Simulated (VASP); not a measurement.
Set up this calculation in VASP 6.6.1, as the native input.

| Quantity | Value |
| --- | --- |
| Task | single point |
| Functional | LDA |
| Potentials or basis | VASP PAW LDA potentials, release 64 (Ta_pv, N) |
| Cutoff | 520 eV |
| k mesh | 18 × 18 × 10 |
| Occupations | gaussian, width 0.15 eV |
| Spin | no spin polarisation |
| Dipole correction | no |
| Further INCAR settings | ALGO = Normal; EDIFF = 1e-07; NBANDS = 20 |

The structure of Ta2N lies in POSCAR:

```
Ta2N
1.0
    3.0314539719      0.0000000000      0.0000000000
   -1.5157269860      2.6253161501      0.0000000000
    0.0000000000      0.0000000000      4.4929179317
Ta N
2 1
Direct
    0.6666666667      0.3333333333      0.7466885012
    0.3333333333      0.6666666667      0.2533114988
    0.0000000000      0.0000000000      0.0000000000
```

The input as run:

INCAR

```
ALGO     = Normal         # electronic algorithm
EDIFF    = 1E-7           # SCF threshold, eV
ENCUT    = 520            # plane-wave cutoff, eV
GGA      = CA             # functional
ISIF     = 2              # what is computed and relaxed
ISMEAR   = 0              # smearing method
LASPH    = True           # aspherical terms in the spheres
LCHARG   = False          # write CHGCAR
LREAL    = False          # projectors in reciprocal space
LWAVE    = False          # write WAVECAR
NBANDS   = 20             # bands
NELM     = 60             # most SCF steps
PREC     = Accurate       # precision mode
SIGMA    = 0.15           # smearing width, eV
```

KPOINTS

```
k-points
0
Gamma
  18 18 10
```

Potentials or basis: VASP PAW LDA potentials, release 64 (Ta_pv, N).

Run with:

```sh
$ cat potpaw_LDA.64/Ta_pv/POTCAR potpaw_LDA.64/N/POTCAR > POTCAR
$ mpirun -np 1 vasp_std > vasp.out
```

Results of the run:

The pressure is 34.1 GPa and the largest force is 0.267 eV/Å. The band gap on the k mesh is zero (an odd number of electrons rules out a gap without spin polarisation).

Caveat: the stress differs along the axes, from 29 to 45 GPa; spin-orbit coupling is left out, which moves the levels of the heavy elements.

Run time: 3.1 min on 1 thread of Intel(R) Xeon(R) Platinum 8259CL CPU @ 2.50GHz (Skylake/Cascade Lake), with other jobs on the host, peak memory 0.31 GiB.
